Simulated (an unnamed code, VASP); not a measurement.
# Two plane-wave programs on Li2MgGeS4

File POSCAR:

```
Li2MgGeS4
1.0
   -2.7504996158      2.7504996158      5.6106609296
    2.7504996158     -2.7504996158      5.6106609296
    2.7504996158      2.7504996158     -5.6106609296
Li Mg Ge S
2 1 1 4
Direct
    0.7500000000      0.2500000000      0.5000000000
    0.2500000000      0.7500000000      0.5000000000
    0.0000000000      0.0000000000      0.0000000000
    0.5000000000      0.5000000000      0.0000000000
    0.8513716008      0.8513716008      0.4610004513
    0.1486283992      0.6096288506      0.0000000000
    0.6096288506      0.1486283992      0.0000000000
    0.3903711494      0.3903711494      0.5389995487
```

INCAR.step1

```
SYSTEM = Li2MgGeS4
ALGO     = Normal         ! electronic algorithm
EDIFF    = 1E-4           ! SCF threshold, eV
ENCUT    = 520            ! plane-wave cutoff, eV
GGA      = PE             ! functional
ISMEAR   = 0              ! smearing method
LASPH    = .True.         ! aspherical terms in the spheres
LCHARG   = .False.        ! write CHGCAR
LREAL    = .False.        ! projectors in reciprocal space
LWAVE    = .True.         ! write WAVECAR
NBANDS   = 33             ! bands
NELM     = 80             ! most SCF steps
PREC     = Accurate       ! precision mode
SIGMA    = 0.01           ! smearing width, eV
```

Contents of INCAR.step2:

```
SYSTEM = Li2MgGeS4
ALGO     = Normal         ! electronic algorithm
EDIFF    = 1E-7           ! SCF threshold, eV
ENCUT    = 520            ! plane-wave cutoff, eV
ISIF     = 2              ! what is computed and relaxed
ISMEAR   = 0              ! smearing method
ISTART   = 1            
LASPH    = .True.         ! aspherical terms in the spheres
LCHARG   = .True.         ! write CHGCAR
LELF     = .True.         ! ELF
LMIXTAU  = .True.       
LREAL    = .False.        ! projectors in reciprocal space
LVHAR    = .True.       
LWAVE    = .False.        ! write WAVECAR
METAGGA  = R2SCAN         ! meta-GGA
NBANDS   = 33             ! bands
NELM     = 80             ! most SCF steps
PREC     = Accurate       ! precision mode
SIGMA    = 0.01           ! smearing width, eV
```

The input KPOINTS:

```
k-points
0
Gamma
  6 6 6
  0 0 0
```

Input for the unnamed code:

```yaml
crystal:
  lattice:
    - [-2.7504996158, 2.7504996158, 5.6106609296]
    - [2.7504996158, -2.7504996158, 5.6106609296]
    - [2.7504996158, 2.7504996158, -5.6106609296]
  atoms:
    - { symbol: Li, position: [0.75, 0.25, 0.5] }
    - { symbol: Li, position: [0.25, 0.75, 0.5] }
    - { symbol: Mg, position: [0.0, 0.0, 0.0] }
    - { symbol: Ge, position: [0.5, 0.5, 0.0] }
    - { symbol: S, position: [0.8513716008, 0.8513716008, 0.4610004513] }
    - { symbol: S, position: [0.1486283992, 0.6096288506, 0.0] }
    - { symbol: S, position: [0.6096288506, 0.1486283992, 0.0] }
    - { symbol: S, position: [0.3903711494, 0.3903711494, 0.5389995487] }
kpoints:
  mp_grid: { grid: [6, 6, 6] }
hamiltonian:
  xc: r2scan
scf:
  occupations: { method: fixed }
  n_extra_bands: 6
output:
  forces: true
  stress: true
  eigenvalues: true
```

Alike in both runs: task single point; functional r2SCAN; k mesh 6 × 6 × 6; no spin polarisation.

```csv
,VASP,unnamed code
version,VASP 6.6.1,unnamed code
potentials or method,"VASP PAW PBE potentials, release 64 (Li_sv, Mg, Ge_d, S)","plane waves, PAW"
plane-wave cutoff (eV),520,500
occupations,"gaussian, width 0.01 eV",fixed
valence electrons in the cell,46,54
```

|  | VASP | unnamed code | unnamed code less VASP |
| --- | --- | --- | --- |
| gap on the k mesh at the Fermi level (eV) | 2.92 | 2.92 | -0.007 |
| rms of the force components (eV/Å) | 0.078 | 0.079 | +0.0009 |

VASP's potentials were made for PBE, not for r2SCAN. Atom by atom the forces differ by 0.007 eV/Å (rms over components). VASP's potentials hold 46 valence electrons a cell and the unnamed code's 54, so a difference there can come from the potentials and not from the codes.

Noted on VASP's run: the cutoff is under 1.25 times that of the potentials, so the pressure is a little rough.

How long it took:

|  | unnamed code | VASP |
| --- | --- | --- |
| wall time | 19 s | not given |
| run on | 2 threads | 1 core |
| processor | Arm Neoverse V1 | Intel Xeon Platinum 8375C (Ice Lake) |
| launch command | `dft run input.yaml --threads 2 --pin off --max-ram 3686MiB --backend cpu --events-out ev --progress --plain --runs-dir out` | `mpirun -np 1 vasp_std > vasp.out` |

Each run was timed once on a host shared with other jobs, which can slow it. A time includes anything else that the run computed. The unnamed code was a development build.
